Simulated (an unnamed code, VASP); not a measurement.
**One calculation of BaZrO3, two programs**

```
Ba Zr O
1.0
     4.16321    0.00000    0.00000
     0.00000    4.16321    0.00000
     0.00000    0.00000    4.16321
Ba Zr O
1 1 3
Direct
  0.00000 0.00000 0.00000
  0.50000 0.50000 0.50000
  0.50000 0.50000 0.00000
  0.50000 0.00000 0.50000
  0.00000 0.50000 0.50000
```

Alike in both runs: task single point; functional PBEsol; k mesh 6 × 6 × 6; occupations fermi-dirac, width 0.05 eV; no spin polarisation.

|  | VASP | unnamed code |
| --- | --- | --- |
| version | VASP 6.6.1 | unnamed code |
| potentials or method | VASP PAW PBE potentials, release 64 (Ba_sv, Zr_sv, O_h) | unnamed-code PAW |
| plane-wave cutoff (eV) | 1340 | 420 |
| valence electrons in the cell | 40 | 40 |

VASP gave:

```
gap on the k mesh at the Fermi level (eV) : 3.15
least direct gap on the mesh (eV)         : 3.35
pressure (GPa)                            : 3.2
```

**Question.** Which values does the unnamed code return?

**Answer.** gap on the k mesh at the Fermi level (eV): 3.20; least direct gap on the mesh (eV): 3.37; pressure (GPa): 2.1.

VASP's potentials were made for PBE, not for PBEsol. With one functional, cell and mesh, what is left measures potentials, basis and numerics.

Spin-orbit coupling is off throughout.

Time and hardware:

|  | VASP | unnamed code |
| --- | --- | --- |
| wall time | not given | 3.6 s |
| run on | 1 core | 1 thread |
| processor | Intel Xeon Platinum 8488C (Sapphire Rapids) | Intel Xeon at 2.3 GHz |
| launch command | `mpirun -np 1 vasp_std > vasp.out` | `dft run input.yaml --threads 1 --pin off --max-ram 3584MiB --backend cpu --events-out ev --progress --plain --runs-dir out` |

Each time is that of a single run on a host shared with other jobs, which can slow it. A run may also have computed things that aren't shown. The unnamed code was a development build. These times show the scale of the cost.
